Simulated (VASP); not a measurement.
Write the native input for VASP 6.6.1 that does the following.

```yaml
Task: single point
Functional: LDA
Potentials_or_basis: VASP PAW LDA potentials, release 64 (Co)
Cutoff: 520 eV
k_mesh: 16 × 16 × 16
Occupations: fermi-dirac, width 0.1 eV
Spin: no spin polarisation
Dipole_correction: no
Further_INCAR_settings: ALGO = Normal; EDIFF = 1e-06; NBANDS = 10
```

The structure of Co lies in POSCAR:

```
Co
1.0
   -1.3493415908      1.3493415908      1.3493415908
    1.3493415908     -1.3493415908      1.3493415908
    1.3493415908      1.3493415908     -1.3493415908
Co
1
Direct
    0.0000000000      0.0000000000      0.0000000000
```

This isn't the form of Co at room conditions, which is hcp.

One way to write it, as run:

INCAR

```
PREC = Accurate
ENCUT = 520
EDIFF = 1E-6
ISMEAR = -1
SIGMA = 0.1
LREAL = F
LASPH = T
NELM = 60
ALGO = Normal
ISIF = 2
LWAVE = F
LCHARG = F
GGA = CA
NBANDS = 10
```

KPOINTS

```
regular mesh
0
Gamma
  16 16 16
```

Potentials or basis: VASP PAW LDA potentials, release 64 (Co).

Launch:

```bash
$ cat potpaw_LDA.64/Co/POTCAR > POTCAR
$ mpirun -np 1 vasp_std > vasp.out
```

Results of the run:

| Quantity | Value |
| --- | --- |
| Pressure | -0.9 GPa |
| Band gap on the k mesh | zero (an odd number of electrons rules out a gap without spin polarisation) |

Caveat: the run has no spin polarisation.

Run time: 19 s on 1 thread of AMD EPYC 7R13, on a shared host, peak memory 0.09 GiB.
